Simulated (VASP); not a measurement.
## Al3Bi2O: single point with PBE

Crystal: Al3Bi2O.

```
CELL_PARAMETERS angstrom
5.30155 0.00000 0.00000
-2.65077 4.59128 0.00000
0.00000 0.00000 5.69055
ATOMIC_POSITIONS crystal
Al 0.33333 0.66667 0.50000
Al 0.66667 0.33333 0.50000
Al 0.00000 0.00000 0.00000
Bi 0.33333 0.66667 0.00000
Bi 0.66667 0.33333 0.00000
O 0.00000 0.00000 0.50000
```

The cell was generated, and may not be a known phase.

```
Program                : VASP 6.6.1
Task                   : single point
Functional             : PBE
Potentials or basis    : VASP PAW PBE potentials, release 64 (Al, Bi_d, O)
Cutoff                 : 600 eV
k mesh                 : 4 × 4 × 3
Occupations            : gaussian, width 0.2 eV
Spin                   : no spin polarisation
Dipole correction      : no
Further INCAR settings : ALGO = Normal; EDIFF = 1e-06; NBANDS = 32
```

```json
{"Pressure": "0.0 GPa", "Band gap on the k mesh": "zero (an odd number of electrons rules out a gap without spin polarisation)"}
```

Stress tensor (GPa, compression positive):
```
 0.09  0.00  0.00
 0.00  0.09  0.00
 0.00  0.00 -0.06
```

Levels at points of the mesh, in eV from the Fermi level:
```tsv
k point	band 20	band 21	band 22	band 23	band 24	band 25	band 26	band 27
(0.00, 0.00, 0.00)	-2.34	-1.64	-1.10	-0.97	-0.97	0.14	0.86	0.86
(0.50, 0.00, 0.00)	-2.09	-1.88	-0.74	1.17	1.23	1.45	2.20	3.21
```

Wall time 57 s on 1 thread of Intel Xeon 8481C, with other jobs on the host, peak memory 0.29 GiB.

Caveat: the k points lie up to 0.37 Å⁻¹ apart, too coarse for converged energies and pressures of a metal; spin-orbit coupling is left out, which moves the levels of the heavy elements.
